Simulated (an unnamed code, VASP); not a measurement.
One calculation of NaI, two programs

The input INCAR:

```
SYSTEM = NaI
  PREC = Accurate
  ENCUT = 400
  EDIFF = 1E-8
  ISMEAR = -1
  SIGMA = 0.02
  LREAL = .FALSE.
  LASPH = .TRUE.
  NELM = 120
  ALGO = Normal
  ISIF = 2
  LWAVE = .FALSE.
  LCHARG = .FALSE.
  LEFG = .TRUE.
  NBANDS = 14
  GGA_COMPAT = .FALSE.
```

Contents of KPOINTS:

```
regular mesh
0
G
  8 8 8
  0 0 0
```

File POSCAR:

```
NaI
1.0
    0.0000000000      3.2040360000      3.2364000000
    3.2040360000      0.0000000000      3.2364000000
    3.2040360000      3.2040360000      0.0000000000
Na I
1 1
Direct
    0.0000000000      0.0000000000      0.0000000000
    0.5000000000      0.5000000000      0.5000000000
```

Input for the unnamed code:

```yaml
crystal:
  lattice:
    - [0.0, 3.204036, 3.2364]
    - [3.204036, 0.0, 3.2364]
    - [3.204036, 3.204036, 0.0]
  atoms:
    - { symbol: Na, position: [0.0, 0.0, 0.0] }
    - { symbol: I, position: [0.5, 0.5, 0.5] }
kpoints:
  mp_grid: { grid: [8, 8, 8] }
scf:
  occupations: { method: fermi_dirac, width: 0.02 }
hamiltonian:
  xc: lda
  pseudopotentials: { kind: paw }
output:
  forces: true
  stress: true
  eigenvalues: true
  efg: { contact_densities: true }
```

Change from the starting cell: equal xx and yy strain of -1 %.

Alike in both runs: task electric field gradients; functional LDA; k mesh 8 × 8 × 8; occupations fermi-dirac, width 0.02 eV; no spin polarisation.

```csv
,VASP,unnamed code
version,VASP 6.6.1,unnamed code
potentials or method,"VASP PAW LDA potentials, release 64 (Na_pv, I)","PAW with the unnamed code's default frozen-core files, scalar-relativistic"
plane-wave cutoff (eV),400,420
valence electrons in the cell,14,26
```

```csv
,VASP,unnamed code,unnamed code less VASP
gap on the k mesh at the Fermi level (eV),3.39,3.38,-0.013
pressure (GPa),-1.5,-1.4,+0.09
"traceless stress, the component that is largest in VASP (GPa)",-0.15,-0.14,+0.002
size of Vzz on the site where it differs most (V/Å²),0.7,0.9,+0.23
```

LDA's correlation is that of Perdew and Zunger in VASP and of Perdew and Wang (1992) in the unnamed code. VASP's potentials hold 14 valence electrons a cell and the unnamed code's 26, so a difference there can come from the potentials and not from the codes.

Neither program's run includes spin-orbit coupling.

How long it took:

- unnamed code: 4 s of wall time on 1 thread of an Arm Neoverse V2, started by `dft run input.yaml --threads 1 --pin off --max-ram 3072MiB --backend cpu --events-out ev --progress --plain --runs-dir out`.

Each time is that of a single run on a host shared with other jobs, which can slow it. A run may also have computed things that aren't shown. The unnamed code was a development build. These times show the scale of the cost.
